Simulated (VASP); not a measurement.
Input of a VASP 6.6.1 run:

The input INCAR:

```
ALGO = Normal ; EDIFF = 1E-6
ENCUT = 600 ; GGA_COMPAT = F
ISIF = 2 ; ISMEAR = 0
LASPH = T ; LCHARG = F
LREAL = F ; LWAVE = F
NBANDS = 16 ; NELM = 120
PREC = Accurate ; SIGMA = 0.05
```

Contents of KPOINTS:

```
k-points
0
Gamma
  12 12 6
```

The input POSCAR:

```
SiC
1.0
    3.0759982064      0.0000000000      0.0000000000
   -1.5379991032      2.6638925888      0.0000000000
    0.0000000000      0.0000000000      5.0480000000
Si C
2 2
Direct
    0.3333333333      0.6666666667      0.0148573693
    0.6666666667      0.3333333333      0.4851426307
    0.3333333333      0.6666666667      0.3816101781
    0.6666666667      0.3333333333      0.8883898219
```

Potentials or basis: VASP PAW LDA potentials, release 64 (Si, C).

Command:

```console
$ cat potpaw_LDA.64/Si/POTCAR potpaw_LDA.64/C/POTCAR > POTCAR
$ mpirun -np 1 vasp_std > vasp.out
```

Problem. What does it give for the band gap on the k mesh?

Solution. 2.22 eV (least direct gap 3.75 eV).

Problem. Predict the pressure.

Solution. -2.7 GPa.

Problem. Predict the largest force.

Solution. 2.815 eV/Å.

Stress tensor (GPa, compression positive):
```
-1.93  0.00  0.00
 0.00 -1.93  0.00
 0.00  0.00 -4.20
```

Caveat: forces of over 1 eV/Å act on the atoms, so gaps and moduli don't describe the material at rest. A k mesh can miss the band edges.

Run time: the LDA single point behind this (4 atoms in its input) took 1.9 min of wall time on one MPI rank of virtual AMD Turin. The host was shared with other jobs, which can slow a run.
